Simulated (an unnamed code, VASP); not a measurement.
**As: VASP and the unnamed code over several settings**

```
As
1.0
     4.56640    0.00000    0.00000
    -2.28320    3.95462    0.00000
     0.00000    0.00000    2.83374
As
2
Direct
  0.33333 0.66667 0.00000
  0.66667 0.33333 0.00000
```

Single points on this cell with VASP 6.6.1 and the unnamed code. Each row is one pair of runs. Alike in all rows: smearing: fermi-dirac, width 0.05 eV; VASP's potentials, cutoff: VASP PAW PBE potentials, release 64 (As), 520 eV.

| level | spin | k mesh | unnamed code's potentials, cutoff | pressure (GPa), VASP | pressure (GPa), the unnamed code |
| --- | --- | --- | --- | --- | --- |
| HSE06 | non-collinear, zero start, SOC | 3 × 3 × 4 | unnamed-code PAW, 420 eV | -4.3 | -4.0 |
| r2SCAN50 | off | 4 × 4 × 5 | unnamed-code PAW, 500 eV | -6.4 | -5.4 |
| HF | off | 4 × 4 × 5 | unnamed-code PAW, 420 eV | -2.8 | -0.8 |

Pressure (GPa): the two programs differ by at most 2.02.

VASP's potentials hold 10 valence electrons a cell and the unnamed code's 30, so a difference there can come from the potentials and not from the codes.

The k mesh is coarse, so the values compare programs but aren't converged.

The unnamed code was a development build.
